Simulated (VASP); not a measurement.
# SiO2 (P1) in VASP: relaxation of the atoms with PBEsol

Aim: the relaxation of the atoms of SiO2 with PBEsol.

All numbers are computed with VASP 6.6.1; they aren't measurements. Logs are shortened: lines on timing, memory, paths and dates and some standing lists are left out, and cuts for length are marked.

### 1 The cell of the first run

The typed cell holds 6 atoms: a = 5.063 Å, b = 5.063 Å, c = 5.063 Å, α = 121.42°, β = 121.42°, γ = 87.56°.

### 2 Relaxation of the atoms, PBEsol (atoms moved at random)

File INCAR:

```
SYSTEM = SiO2
GGA = PS ; ISMEAR = 0
SIGMA = 0.03 ; LWAVE = .False.
LCHARG = .False. ; ISIF = 2
NSW = 120 ; PREC = Accurate
LASPH = .True. ; LREAL = .False.
ALGO = Normal ; EDIFF = 1E-7
NELM = 120 ; GGA_COMPAT = .False.
IBRION = 2 ; EDIFFG = -0.002
NELMIN = 4 ; ENCUT = 640
EFERMI = MIDGAP ; KPAR = 8
```

File KPOINTS:

```
Automatic mesh
0
Gamma
  6 6 6
  0 0 0
```

File POSCAR:

```
SiO2
1.0
   -2.4772904627      2.4772904627      3.6556712422
    2.4772904627     -2.4772904627      3.6556712422
    2.4772904627      2.4772904627     -3.6556712422
Si O
2 4
Direct
    0.7605050000      0.2685900000      0.5262560000
    0.0071020000      0.0014070000      0.0089130000
    0.8493350000      0.0317630000      0.6506730000
    0.7989940000      0.1241890000      0.1157540000
    0.9406280000      0.5982540000      0.8089660000
    0.3285150000      0.2023550000      0.3265370000
```

Potentials or basis: VASP PAW PBE potentials, release 64 (Si, O).

Command:

```sh
> cat potpaw_PBE.64/Si/POTCAR potpaw_PBE.64/O/POTCAR > POTCAR
> mpirun -np 8 vasp_std > vasp.out
```

OUTCAR:

```text
SYSTEM = SiO2
   GGA = PS
   ISMEAR = 0
   ISIF = 2
   NSW = 120
   PREC = Accurate
   LASPH = .True.
   LREAL = .False.
   EDIFF = 1E-7
   NELM = 120
   IBRION = 2
   EDIFFG = -0.002
   NELMIN = 4
   ENCUT = 640
   EFERMI = MIDGAP

 ion  position               nearest neighbor table
   1  0.761  0.269  0.526-   5 1.39   3 1.58   6 1.82   4 1.93   2 3.01   2 3.08   2 3.09   2 3.13

   2  0.007  0.001  0.009-   6 1.41   4 1.41   3 1.65   5 1.69   1 3.01   1 3.08   1 3.09   1 3.13

   3  0.849  0.032  0.651-   1 1.58   2 1.65
   4  0.799  0.124  0.116-   2 1.41   1 1.93
   5  0.941  0.598  0.809-   1 1.39   2 1.69
   6  0.329  0.202  0.327-   2 1.41   1 1.82

  LATTYP: Found a body centered tetragonal cell.
 ALAT       =     4.9545809254
 C/A-ratio  =     1.4756732395

  Lattice vectors:

 A1 = (  -2.4772904627,   2.4772904627,   3.6556712422)
 A2 = (   2.4772904627,  -2.4772904627,   3.6556712422)
 A3 = (   2.4772904627,   2.4772904627,  -3.6556712422)

Analysis of symmetry for initial positions (statically):
=====================================================================
 Subroutine PRICEL returns:
 Original cell was already a primitive cell.

 Routine SETGRP: Setting up the symmetry group for a
 body centered tetragonal supercell.

 Subroutine GETGRP returns: Found  1 space group operations
 (whereof  1 operations were pure point group operations)
 out of a pool of 16 trial point group operations.

The static configuration has the point symmetry C_1 .

Analysis of symmetry for dynamics (positions and initial velocities):
=====================================================================
 Subroutine PRICEL returns:
 Original cell was already a primitive cell.

 Routine SETGRP: Setting up the symmetry group for a
 body centered tetragonal supercell.

 Subroutine GETGRP returns: Found  1 space group operations
 (whereof  1 operations were pure point group operations)
 out of a pool of 16 trial point group operations.

The dynamic configuration has the point symmetry C_1 .

 Subroutine INISYM returns: Found  1 space group operations
 (whereof  1 operations are pure point group operations),
 and found     1 'primitive' translations

----------------------------------------------------------------------------------------

                                     Primitive cell

  volume of cell :      89.7390

  direct lattice vectors                    reciprocal lattice vectors
    -2.477290463  2.477290463  3.655671242     0.000000000  0.201833417  0.136773787
     2.477290463 -2.477290463  3.655671242     0.201833417  0.000000000  0.136773787
     2.477290463  2.477290463 -3.655671242     0.201833417  0.201833417  0.000000000

  length of vectors
     5.063385064  5.063385064  5.063385064     0.243810987  0.243810987  0.285435556

  position of ions in fractional coordinates (direct lattice)
     0.760505000  0.268590000  0.526256000
     0.007102000  0.001407000  0.008913000
     0.849335000  0.031763000  0.650673000
     0.798994000  0.124189000  0.115754000
     0.940628000  0.598254000  0.808966000
     0.328515000  0.202355000  0.326537000

  ion indices of the primitive-cell ions
   primitive index   ion index
                 1           1
                 2           2
                 3           3
                 4           4
                 5           5
                 6           6

----------------------------------------------------------------------------------------

 KPOINTS: Automatic mesh

Automatic generation of k-mesh.
 Grid dimensions read from file:
 generate k-points for:    6    6    6

 Generating k-lattice:

  Cartesian coordinates                     Fractional coordinates (reciprocal lattice)
     0.000000000  0.033638903  0.022795631     0.166666667  0.000000000  0.000000000
     0.033638903  0.000000000  0.022795631     0.000000000  0.166666667  0.000000000
     0.033638903  0.033638903  0.000000000     0.000000000  0.000000000  0.166666667

  Length of vectors
     0.040635164  0.040635164  0.047572593

  Shift w.r.t. Gamma in fractional coordinates (k-lattice)
     0.000000000  0.000000000  0.000000000

 Subroutine IBZKPT returns following result:
 ===========================================

 Found    112 irreducible k-points:

 Following reciprocal coordinates:
            Coordinates               Weight
  0.000000  0.000000  0.000000      1.000000
  0.166667  0.000000 -0.000000      2.000000
  0.000000  0.166667 -0.000000      2.000000
  0.000000  0.166667 -0.166667      2.000000
  0.166667  0.000000 -0.166667      2.000000
  0.333333  0.000000 -0.000000      2.000000
[... 16 lines left out ...]
  0.500000  0.000000  0.166667      2.000000
 -0.333333 -0.166667  0.500000      2.000000
 [... further k-points ...]
   k-points           NKPTS =    112   k-points in BZ     NKDIM =    112   number of bands    NBANDS=     20
   number of dos      NEDOS =    301   number of ions     NIONS =      6
   total plane-waves  NPLWV =  74088
   dimension x,y,z NGX =    42 NGY =   42 NGZ =   42
   dimension x,y,z NGXF=    84 NGYF=   84 NGZF=   84
   ions per type =               2   4
   NGX,Y,Z   is equivalent  to a cutoff of  13.79, 13.79, 13.79 a.u.
   NGXF,Y,Z  is equivalent  to a cutoff of  27.58, 27.58, 27.58 a.u.
 SYSTEM =  SiO2
   PREC   = accura    normal or accurate (medium, high low for compatibility)
   ISTART =      0    job   : 0-new  1-cont  2-samecut
   ICHARG =      2    charge: 1-file 2-atom 10-const
   ISPIN  =      1    spin polarized calculation?
   LNONCOLLINEAR =      F non collinear calculations
   LSORBIT =      F    spin-orbit coupling
   LASPH  =      T    aspherical Exc in radial PAW
   ENCUT  =  640.0 eV  47.04 Ry    6.86 a.u.  10.44 10.44 10.44*2*pi/ulx,y,z
   NELM   =    120;   NELMIN=  4; NELMDL= -5     # of ELM steps
   EDIFF  = 0.1E-06   stopping-criterion for ELM
   LREAL  =      F    real-space projection
   EDIFFG = -.2E-02   stopping-criterion for IOM
   NSW    =    120    number of steps for IOM
   IBRION =      2    ionic relax: 0-MD 1-quasi-New 2-CG
   NFREE  =      1    steps in history (QN), initial steepest desc. (CG)
   ISIF   =      2    stress and relaxation
   ISYM   =      2    0-nonsym 1-usesym 2-fastsym
   POTIM  = 0.5000    time-step for ionic-motion
   TEBEG  =    0.0;   TEEND  =   0.0 temperature during run

   SCALEE = 1.0000    scale energy and forces
   PSTRESS=    0.0 pullay stress
   NELECT =      32.0000    total number of electrons
   NUPDOWN=      -1.0000    fix difference up-down
   EMIN   =  10.00;   EMAX   =-10.00  energy-range for DOS
   EFERMI =   0.00;   METHOD = MIDGAP
   ISMEAR =     0;   SIGMA  =   0.03  broadening in eV -4-tet -1-fermi 0-gaus
   EFERMI_NEDOS =   21; number of points for ismear=-14 and -15
   IALGO  =     38    algorithm
   IMIX   =      4    mixing-type and parameters
     AMIX     =   0.40;   BMIX     =  1.00
     AMIX_MAG =   1.60;   BMIX_MAG =  1.00
  volume/ion in A,a.u.               =      14.96       100.93
  Fermi-wavevector in a.u.,A,eV,Ry     =   1.160908  2.193798 18.336674  1.347708
  Thomas-Fermi vector in A             =   2.297486
   LORBIT       =      0    0 simple, 1 ext, 2 COOP (PROOUT), +10 PAW based schemes
   GGA     = PS    functional components
   LHFCALC =     F    Hartree Fock is set to
   AEXX    =    0.0000 exact exchange contribution
   IVDW    =     0    specifies the selected vdW correction
   LEPSILON=     F    determine dielectric tensor
   LRPA    =     F    only Hartree local field effects (RPA)

   CSHIFT  =0.1000    complex shift for real part using Kramers Kronig

   OMEGAMAX=  -1.0    maximum frequency
 conjugate gradient relaxation of ions
 non-spin polarized calculation
 Gauss-broadening in eV      SIGMA  =   0.03
  energy-cutoff  :      640.00
  volume of cell :       89.74
 maximum number of plane-waves:      3334
 NGX is ok and might be reduce to    42
   NGX = 21   NGY = 21   NGZ = 21

--------------------------------------- Ionic step        1  -------------------------------------------

 number of electron      32.0000000 magnetization

 Free energy of the ion-electron system (eV)
  ---------------------------------------------------
  ext. energy  EPLUGINS =         0.00000000
  ---------------------------------------------------
  free energy    TOTEN  =       -44.54180079 eV

  energy without entropy =      -44.54180079  energy(sigma->0) =      -44.54180079

------------------------ aborting loop because EDIFF is reached ----------------------------------------

  FORCE on cell =-STRESS in cart. coord.  units (eV):
  Direction    XX          YY          ZZ          XY          YZ          ZX
  --------------------------------------------------------------------------------------
  -------------------------------------------------------------------------------------
  Total       18.4566174     11.8694680     12.8098080      1.8041329     11.8630234      6.6835756
  in kB      329.5199447    211.9145875    228.7031881     32.2105486    211.7995261    119.3269295
  external PRESSURE =     256.7125734 kB  Pullay stress =       0.0000000 kB
[... 101 lines left out ...]
  FREE ENERGIE OF THE ION-ELECTRON SYSTEM (eV)
  ---------------------------------------------------
  free  energy   TOTEN  =       -48.6592070975 eV

  energy  without entropy=      -48.6592070975  energy(sigma->0) =      -48.65920710

[... ionic steps 4 to 44 ...]

--------------------------------------- Ionic step       45  -------------------------------------------

 number of electron      32.0000001 magnetization

------------------------ aborting loop because EDIFF is reached ----------------------------------------

  FORCE on cell =-STRESS in cart. coord.  units (eV):
  Direction    XX          YY          ZZ          XY          YZ          ZX
  --------------------------------------------------------------------------------------
  -------------------------------------------------------------------------------------
  Total        0.1732135      0.1717551      0.2935463     -0.0002960      0.0090631      0.0052610
  in kB        3.0925119      3.0664737      5.2409041     -0.0052840      0.1618101      0.0939289
  external PRESSURE =       3.7999632 kB  Pullay stress =       0.0000000 kB
[... 65 lines left out ...]
  energy  without entropy=      -49.3788035813  energy(sigma->0) =      -49.37880358

--------------------------------------- Ionic step       47  -------------------------------------------

 number of electron      32.0000001 magnetization

 Free energy of the ion-electron system (eV)
  ---------------------------------------------------
  ext. energy  EPLUGINS =         0.00000000
  ---------------------------------------------------
  free energy    TOTEN  =       -49.37880391 eV

  energy without entropy =      -49.37880391  energy(sigma->0) =      -49.37880391

 E-fermi :   2.3984     XC(G=0):  -8.3279

 val. band max:       -0.5300530194   @ k =   0.0000   0.0000   0.0000
 cond. band min:       5.3269498955   @ k =   0.0000   0.0000   0.0000
 fundamental gap:      5.8570029148
 Fermi energy:         2.3984484381

 k-point     1 :       0.0000    0.0000    0.0000
  band No.  band energies     occupation
      1     -19.6012      2.00000
      2     -17.5222      2.00000
      3     -17.5220      2.00000
      4     -17.4451      2.00000
      5      -9.6612      2.00000
      6      -6.0073      2.00000
[... 12 lines left out ...]
     19      10.0806      0.00000
[... 513 lines left out ...]
      4     -17.5009      2.00000
      5      -8.6491      2.00000
      6      -6.6069      2.00000
[... 12 lines left out ...]
     19       8.9499      0.00000
     20       9.5548      0.00000

 [... further k-points ...]

------------------------ aborting loop because EDIFF is reached ----------------------------------------

  FORCE on cell =-STRESS in cart. coord.  units (eV):
  Direction    XX          YY          ZZ          XY          YZ          ZX
  --------------------------------------------------------------------------------------
  -------------------------------------------------------------------------------------
  Total        0.1741984      0.1724259      0.2942479     -0.0000576      0.0081111      0.0055127
  in kB        3.1100962      3.0784503      5.2534301     -0.0010285      0.1448135      0.0984227
  external PRESSURE =       3.8139922 kB  Pullay stress =       0.0000000 kB
[... 21 lines left out ...]
  FREE ENERGIE OF THE ION-ELECTRON SYSTEM (eV)
  ---------------------------------------------------
  free  energy   TOTEN  =       -49.3788039124 eV

  energy  without entropy=      -49.3788039124  energy(sigma->0) =      -49.37880391

 reached required accuracy - stopping structural energy minimisation
```

Run time: 11 min. Hardware: 8 MPI ranks of Intel Xeon 6975P-C (Granite Rapids), shared host; peak memory 0.45 GiB.

What came out:

```
Free energy             : -49.3788 eV
Pressure after relaxing : 0.4 GPa
Band gap on the k mesh  : 5.86 eV
```

Final structure:
```
Si O
1.0
    -2.47729    2.47729    3.65567
     2.47729   -2.47729    3.65567
     2.47729    2.47729   -3.65567
Si O
2 4
Direct
  0.73918 0.24606 0.48948
  0.98916 0.99609 0.98949
  0.86433 0.01900 0.63743
  0.76212 0.12128 0.13745
  0.96610 0.62110 0.84163
  0.36418 0.22302 0.34161
```

Caveat: the cell differs from its parent crystal (atoms moved at random); the PAW data sets were made with another functional, which shifts forces and pressure a little. A k mesh can miss the band edges.
